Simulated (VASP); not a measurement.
# Al32Cu (a cell with a defect) in VASP: relaxation of the atoms with PBE

Aim: the relaxation of the atoms of Al32Cu (a cell with a defect) with PBE.

All numbers are computed with VASP 6.6.1; they aren't measurements. Logs are shortened: lines on timing, memory, paths and dates and some standing lists are left out, and cuts for length are marked.

## (1) The cell of the first run

The cell holds a defect, 33 atoms: a = 8.100 Å, b = 8.100 Å, c = 8.100 Å, α = 90.00°, β = 90.00°, γ = 90.00°.

## (2) Relaxation of the atoms, PBE

The input, INCAR:

```
ALGO = Normal ; EDIFF = 1E-6
EDIFFG = -0.08 ; ENCUT = 520
GGA = PE ; IBRION = 2
ISIF = 2 ; ISMEAR = -1
KPAR = 2 ; LASPH = T
LCHARG = F ; LREAL = Auto
LWAVE = F ; NELM = 60
NSW = 45 ; PREC = Accurate
SIGMA = 0.1
```

The input, KPOINTS:

```
k-points
0
Gamma
  2 2 2
```

The input, POSCAR:

```
Al32Cu
1.0
    8.1000000000      0.0000000000      0.0000000000
    0.0000000000      8.1000000000      0.0000000000
    0.0000000000      0.0000000000      8.1000000000
Al Cu
32 1
Direct
    0.5000000000      0.0000000000      0.0000000000
    0.7500000000      0.2500000000      0.0000000000
    0.7500000000      0.0000000000      0.2500000000
    0.0000000000      0.0000000000      0.0000000000
    0.2500000000      0.2500000000      0.0000000000
    0.5000000000      0.5000000000      0.0000000000
    0.7500000000      0.7500000000      0.0000000000
    0.2500000000      0.0000000000      0.2500000000
    0.5000000000      0.2500000000      0.2500000000
    0.7500000000      0.5000000000      0.2500000000
    0.5000000000      0.0000000000      0.5000000000
    0.7500000000      0.2500000000      0.5000000000
    0.7500000000      0.0000000000      0.7500000000
    0.0000000000      0.5000000000      0.0000000000
    0.2500000000      0.7500000000      0.0000000000
    0.0000000000      0.2500000000      0.2500000000
    0.2500000000      0.5000000000      0.2500000000
    0.5000000000      0.7500000000      0.2500000000
    0.0000000000      0.0000000000      0.5000000000
    0.2500000000      0.2500000000      0.5000000000
    0.5000000000      0.5000000000      0.5000000000
    0.7500000000      0.7500000000      0.5000000000
    0.2500000000      0.0000000000      0.7500000000
    0.5000000000      0.2500000000      0.7500000000
    0.7500000000      0.5000000000      0.7500000000
    0.0000000000      0.7500000000      0.2500000000
    0.0000000000      0.5000000000      0.5000000000
    0.2500000000      0.7500000000      0.5000000000
    0.0000000000      0.2500000000      0.7500000000
    0.2500000000      0.5000000000      0.7500000000
    0.5000000000      0.7500000000      0.7500000000
    0.0000000000      0.7500000000      0.7500000000
    0.6256091000      0.6236357000      0.1221036000
```

Potentials or basis: VASP PAW PBE potentials, release 64 (Al, Cu).

Run with:

```sh
$ cat potpaw_PBE.64/Al/POTCAR potpaw_PBE.64/Cu/POTCAR > POTCAR
$ mpirun -np 4 vasp_std > vasp.out
```

OUTCAR:

```text
EDIFF = 1E-6
   EDIFFG = -0.08
   ENCUT = 520
   GGA = PE
   IBRION = 2
   ISIF = 2
   ISMEAR = -1
   LASPH = T
   LREAL = Auto
   NELM = 60
   NSW = 45
   PREC = Accurate

 ion  position               nearest neighbor table
   1  0.500  0.000  0.000-   2 2.86   3 2.86   5 2.86   7 2.86   8 2.86   9 2.86  13 2.86  15 2.86
                            18 2.86  23 2.86  24 2.86  31 2.86
   2  0.750  0.250  0.000-   1 2.86   3 2.86   4 2.86   6 2.86   9 2.86  10 2.86  13 2.86  14 2.86
                            16 2.86  24 2.86  25 2.86  29 2.86
   3  0.750  0.000  0.250-   1 2.86   2 2.86   4 2.86   7 2.86   9 2.86  11 2.86  12 2.86  16 2.86
                            18 2.86  19 2.86  22 2.86  26 2.86
   4  0.000  0.000  0.000-   2 2.86   3 2.86   5 2.86   7 2.86   8 2.86  13 2.86  15 2.86  16 2.86
                            23 2.86  26 2.86  29 2.86  32 2.86
   5  0.250  0.250  0.000-   1 2.86   4 2.86   6 2.86   8 2.86   9 2.86  14 2.86  16 2.86  17 2.86
                            23 2.86  24 2.86  29 2.86  30 2.86
   6  0.500  0.500  0.000-  33 1.74   5 2.86   7 2.86   9 2.86  10 2.86  15 2.86  17 2.86  18 2.86
                            24 2.86  25 2.86  30 2.86  31 2.86   2 2.86
   7  0.750  0.750  0.000-  33 1.74   3 2.86   4 2.86   6 2.86  10 2.86  13 2.86  14 2.86  18 2.86
                            25 2.86  26 2.86  31 2.86  32 2.86   1 2.86
   8  0.250  0.000  0.250-   1 2.86   4 2.86   5 2.86   9 2.86  11 2.86  15 2.86  16 2.86  18 2.86
                            19 2.86  20 2.86  26 2.86  28 2.86
   9  0.500  0.250  0.250-   1 2.86   2 2.86   3 2.86   5 2.86   6 2.86   8 2.86  10 2.86  11 2.86
[... 32 lines left out ...]
                            27 2.86  29 2.86  31 2.86  32 2.86
  26  0.000  0.750  0.250-   3 2.86   4 2.86   7 2.86   8 2.86  10 2.86  14 2.86  15 2.86  17 2.86
                            19 2.86  22 2.86  27 2.86  28 2.86
  27  0.000  0.500  0.500-  10 2.86  12 2.86  16 2.86  17 2.86  20 2.86  22 2.86  25 2.86  26 2.86
                            28 2.86  29 2.86  30 2.86  32 2.86
  28  0.250  0.750  0.500-   8 2.86  11 2.86  17 2.86  18 2.86  19 2.86  21 2.86  23 2.86  26 2.86
                            27 2.86  30 2.86  31 2.86  32 2.86
  29  0.000  0.250  0.750-   2 2.86   4 2.86   5 2.86  12 2.86  13 2.86  14 2.86  19 2.86  20 2.86
                            23 2.86  25 2.86  27 2.86  30 2.86
  30  0.250  0.500  0.750-   5 2.86   6 2.86  14 2.86  15 2.86  20 2.86  21 2.86  24 2.86  27 2.86
                            28 2.86  29 2.86  31 2.86  32 2.86
  31  0.500  0.750  0.750-   1 2.86   6 2.86   7 2.86  11 2.86  13 2.86  15 2.86  21 2.86  22 2.86
                            23 2.86  25 2.86  28 2.86  30 2.86
  32  0.000  0.750  0.750-   4 2.86   7 2.86  13 2.86  14 2.86  15 2.86  19 2.86  22 2.86  23 2.86
                            25 2.86  27 2.86  28 2.86  30 2.86
  33  0.626  0.624  0.122-   6 1.74   7 1.74  10 1.76  18 1.78

  LATTYP: Found a simple cubic cell.
 ALAT       =     8.1000000000

  Lattice vectors:

 A1 = (   8.1000000000,   0.0000000000,   0.0000000000)
 A2 = (   0.0000000000,   8.1000000000,   0.0000000000)
 A3 = (   0.0000000000,   0.0000000000,   8.1000000000)

Analysis of symmetry for initial positions (statically):
=====================================================================
 Subroutine PRICEL returns:
 Original cell was already a primitive cell.

 Routine SETGRP: Setting up the symmetry group for a
 simple cubic supercell.

 Subroutine GETGRP returns: Found  1 space group operations
 (whereof  1 operations were pure point group operations)
 out of a pool of 48 trial point group operations.

The static configuration has the point symmetry C_1 .

Analysis of symmetry for dynamics (positions and initial velocities):
=====================================================================
 Subroutine PRICEL returns:
 Original cell was already a primitive cell.

 Routine SETGRP: Setting up the symmetry group for a
 simple cubic supercell.

 Subroutine GETGRP returns: Found  1 space group operations
 (whereof  1 operations were pure point group operations)
 out of a pool of 48 trial point group operations.

The dynamic configuration has the point symmetry C_1 .

 Subroutine INISYM returns: Found  1 space group operations
 (whereof  1 operations are pure point group operations),
 and found     1 'primitive' translations

----------------------------------------------------------------------------------------

                                     Primitive cell

  volume of cell :     531.4410

  direct lattice vectors                    reciprocal lattice vectors
     8.100000000  0.000000000  0.000000000     0.123456790  0.000000000  0.000000000
     0.000000000  8.100000000  0.000000000     0.000000000  0.123456790  0.000000000
     0.000000000  0.000000000  8.100000000     0.000000000  0.000000000  0.123456790
[... 88 lines left out ...]
     0.000000000  0.000000000  0.061728395     0.000000000  0.000000000  0.500000000

  Length of vectors
     0.061728395  0.061728395  0.061728395

  Shift w.r.t. Gamma in fractional coordinates (k-lattice)
     0.000000000  0.000000000  0.000000000

 Subroutine IBZKPT returns following result:
 ===========================================

 Found      8 irreducible k-points:

 Following reciprocal coordinates:
            Coordinates               Weight
  0.000000  0.000000  0.000000      1.000000
  0.500000  0.000000  0.000000      1.000000
  0.000000  0.500000  0.000000      1.000000
  0.000000  0.000000  0.500000      1.000000
  0.500000  0.500000  0.000000      1.000000
  0.000000  0.500000  0.500000      1.000000
  0.500000  0.000000  0.500000      1.000000
  0.500000  0.500000  0.500000      1.000000
   k-points           NKPTS =      8   k-points in BZ     NKDIM =      8   number of bands    NBANDS=     70
   number of dos      NEDOS =    301   number of ions     NIONS =     33
   total plane-waves  NPLWV = 216000
   dimension x,y,z NGX =    60 NGY =   60 NGZ =   60
   dimension x,y,z NGXF=   120 NGYF=  120 NGZF=  120
   ions per type =              32   1
   NGX,Y,Z   is equivalent  to a cutoff of  12.31, 12.31, 12.31 a.u.
   NGXF,Y,Z  is equivalent  to a cutoff of  24.63, 24.63, 24.63 a.u.
 SYSTEM =  unknown system
   PREC   = accura    normal or accurate (medium, high low for compatibility)
   ISTART =      0    job   : 0-new  1-cont  2-samecut
   ICHARG =      2    charge: 1-file 2-atom 10-const
   ISPIN  =      1    spin polarized calculation?
   LNONCOLLINEAR =      F non collinear calculations
   LSORBIT =      F    spin-orbit coupling
   LASPH  =      T    aspherical Exc in radial PAW
   ENCUT  =  520.0 eV  38.22 Ry    6.18 a.u.  15.06 15.06 15.06*2*pi/ulx,y,z
   NELM   =     60;   NELMIN=  2; NELMDL= -5     # of ELM steps
   EDIFF  = 0.1E-05   stopping-criterion for ELM
   LREAL  =      T    real-space projection
   EDIFFG = -.8E-01   stopping-criterion for IOM
   NSW    =     45    number of steps for IOM
   IBRION =      2    ionic relax: 0-MD 1-quasi-New 2-CG
   NFREE  =      1    steps in history (QN), initial steepest desc. (CG)
   ISIF   =      2    stress and relaxation
   ISYM   =      2    0-nonsym 1-usesym 2-fastsym
   POTIM  = 0.5000    time-step for ionic-motion
   TEBEG  =    0.0;   TEEND  =   0.0 temperature during run
   PSTRESS=    0.0 pullay stress
   NELECT =     107.0000    total number of electrons
   NUPDOWN=      -1.0000    fix difference up-down
   EMIN   =  10.00;   EMAX   =-10.00  energy-range for DOS
   EFERMI =   0.00;   METHOD = LEGACY
   ISMEAR =    -1;   SIGMA  =   0.10  broadening in eV -4-tet -1-fermi 0-gaus
   EFERMI_NEDOS =   21; number of points for ismear=-14 and -15
   IALGO  =     38    algorithm
   IMIX   =      4    mixing-type and parameters
     AMIX     =   0.40;   BMIX     =  1.00
     AMIX_MAG =   1.60;   BMIX_MAG =  1.00
  volume/ion in A,a.u.               =      16.10       108.68
  Fermi-wavevector in a.u.,A,eV,Ry     =   0.959513  1.813218 12.526422  0.920666
  Thomas-Fermi vector in A             =   2.088716
   LORBIT       =      0    0 simple, 1 ext, 2 COOP (PROOUT), +10 PAW based schemes
   GGA     = PE    functional components
   LHFCALC =     F    Hartree Fock is set to
   AEXX    =    0.0000 exact exchange contribution
   IVDW    =     0    specifies the selected vdW correction
   LEPSILON=     F    determine dielectric tensor
   LRPA    =     F    only Hartree local field effects (RPA)
 conjugate gradient relaxation of ions
 non-spin polarized calculation
  energy-cutoff  :      520.00
  volume of cell :      531.44
 maximum number of plane-waves:     14400
   NGX = 31   NGY = 31   NGZ = 31

--------------------------------------- Ionic step        1  -------------------------------------------

 number of electron     106.9999999 magnetization

 Free energy of the ion-electron system (eV)
  ---------------------------------------------------
  ext. energy  EPLUGINS =         0.00000000
  ---------------------------------------------------
  free energy    TOTEN  =      -111.30425819 eV

  energy without entropy =     -110.69993585  energy(sigma->0) =     -111.00209702

------------------------ aborting loop because EDIFF is reached ----------------------------------------

  FORCE on cell =-STRESS in cart. coord.  units (eV):
  Direction    XX          YY          ZZ          XY          YZ          ZX
  --------------------------------------------------------------------------------------
  -------------------------------------------------------------------------------------
  Total       31.7563188     31.7459787     31.7012369      1.6684888     -0.3347999      0.7800454
  in kB       95.7382929     95.7071198     95.5722329      5.0301256     -1.0093478      2.3516646
  external PRESSURE =      95.6725486 kB  Pullay stress =       0.0000000 kB
[... 523 lines left out ...]
--------------------------------------- Ionic step        9  -------------------------------------------

 number of electron     106.9999992 magnetization

 Free energy of the ion-electron system (eV)
  ---------------------------------------------------
  ext. energy  EPLUGINS =         0.00000000
  ---------------------------------------------------
  free energy    TOTEN  =      -121.47889348 eV

  energy without entropy =     -120.97513537  energy(sigma->0) =     -121.22701443

 E-fermi :   7.8186     XC(G=0): -10.2989

 val. band max:        7.7922220706   @ k =   0.0000   0.0000   0.5000
 cond. band min:       8.0235919940   @ k =   0.0000   0.0000   0.0000
 fundamental gap:      0.2313699234
 Fermi energy:         7.8185760575

 k-point     1 :       0.0000    0.0000    0.0000
  band No.  band energies     occupation
      1      -3.0759      2.00000
      2      -0.8836      2.00000
      3      -0.8829      2.00000
      4      -0.8776      2.00000
      5      -0.8667      2.00000
      6      -0.8666      2.00000
[... 533 lines left out ...]
     64      11.0787      0.00000
     65      11.3149      0.00000
 [bands above 65 left out]

------------------------ aborting loop because EDIFF is reached ----------------------------------------

  FORCE on cell =-STRESS in cart. coord.  units (eV):
  Direction    XX          YY          ZZ          XY          YZ          ZX
  --------------------------------------------------------------------------------------
  -------------------------------------------------------------------------------------
  Total       13.2197638     13.2209280     13.2188910      0.1870535     -0.0694754      0.0983833
  in kB       39.8546703     39.8581803     39.8520390      0.5639250     -0.2094530      0.2966039
  external PRESSURE =      39.8549632 kB  Pullay stress =       0.0000000 kB
[... 48 lines left out ...]
  FREE ENERGIE OF THE ION-ELECTRON SYSTEM (eV)
  ---------------------------------------------------
  free  energy   TOTEN  =      -121.4788934832 eV

  energy  without entropy=     -120.9751353737  energy(sigma->0) =     -121.22701443

 reached required accuracy - stopping structural energy minimisation
```

Wall time 7.6 min (4 MPI ranks of AMD EPYC 9R45 (Zen 5), shared host); peak memory 0.39 GiB.

What came out:

```
Free energy                  : -121.4789 eV
Energy gained by relaxing    : 308.3 meV/atom
Ionic steps                  : 9
Pressure after relaxing      : 4.0 GPa
Largest force after relaxing : 0.069 eV/Å
Band gap on the k mesh       : zero (an odd number of electrons rules out a gap without spin polarisation)
```

Forces in eV/Å, atoms in the order of the input:
```
Al   0.028  0.001  0.027
Al  -0.031  0.003  0.030
Al  -0.025  0.003 -0.026
Al   0.012  0.014 -0.055
Al  -0.010 -0.009 -0.057
Al   0.042  0.039  0.039
Al  -0.039 -0.039  0.036
Al   0.002 -0.002  0.059
Al   0.027  0.001 -0.028
Al  -0.026  0.025 -0.029
Al  -0.059 -0.003 -0.002
Al   0.055 -0.012  0.014
Al   0.056  0.014 -0.013
Al  -0.003  0.031  0.030
Al  -0.001 -0.028  0.027
Al   0.011 -0.011  0.056
Al  -0.002  0.025 -0.027
Al  -0.006  0.007  0.007
Al   0.022  0.020  0.018
Al  -0.021 -0.022  0.018
Al   0.025  0.025  0.004
Al  -0.024 -0.024  0.005
Al  -0.018  0.018 -0.023
Al  -0.057 -0.008 -0.008
Al  -0.031  0.031  0.005
Al  -0.002 -0.027 -0.028
Al   0.011 -0.055  0.013
Al   0.002  0.059 -0.001
Al   0.017 -0.018 -0.020
Al  -0.010 -0.057 -0.010
Al   0.028 -0.029  0.003
Al   0.012  0.056 -0.012
Cu   0.016 -0.027 -0.052
```

Step by step:
```tsv
step	energy change (eV)	largest force (eV/Å)	pressure (GPa)
1	0.0000	14.2663	9.57
2	-7.7577	4.6421	5.49
3	-9.5554	1.0646	4.38
4	-9.5696	1.0080	4.39
5	-9.9465	0.5396	4.10
6	-10.0560	1.0990	4.04
7	-10.1567	0.2321	3.98
8	-10.1593	0.2536	3.98
9	-10.1746	0.0691	3.99
```

Final structure:
```
Al Cu
1.0
     8.10000    0.00000    0.00000
     0.00000    8.10000    0.00000
     0.00000    0.00000    8.10000
Al Cu
32 1
Direct
  0.49924 0.99833 0.99918
  0.75064 0.25193 0.99930
  0.75088 0.99842 0.25082
  0.00869 0.00862 0.99904
  0.24122 0.24115 0.99906
  0.46337 0.46402 0.96443
  0.78584 0.78644 0.96472
  0.24190 0.00807 0.25112
  0.49919 0.25178 0.25076
  0.78506 0.46508 0.28600
  0.49893 0.00814 0.50809
  0.75103 0.24156 0.50831
  0.75100 0.00854 0.74131
  0.99812 0.49932 0.99929
  0.25171 0.75074 0.99919
  0.00828 0.24170 0.25110
  0.25165 0.49914 0.25078
  0.46585 0.78430 0.28463
  0.00047 0.00039 0.50032
  0.24960 0.24953 0.50029
  0.49916 0.49913 0.49846
  0.75089 0.75086 0.49849
  0.24966 0.00030 0.74951
  0.49899 0.24133 0.74128
  0.75063 0.49936 0.75201
  0.99830 0.75084 0.25081
  0.00844 0.49900 0.50832
  0.24186 0.75109 0.50807
  0.00030 0.24966 0.74959
  0.24129 0.49903 0.74117
  0.49929 0.75069 0.75192
  0.00851 0.75104 0.74141
  0.62561 0.62410 0.12330
```

Caveat: the k points lie up to 0.39 Å⁻¹ apart, too coarse for converged energies and pressures of a metal; the relaxation stopped at a loose force limit of 0.08 eV/Å, so its end isn't a converged minimum.

The gap in the log of VASP goes by the Fermi energy; the results here count the filled bands.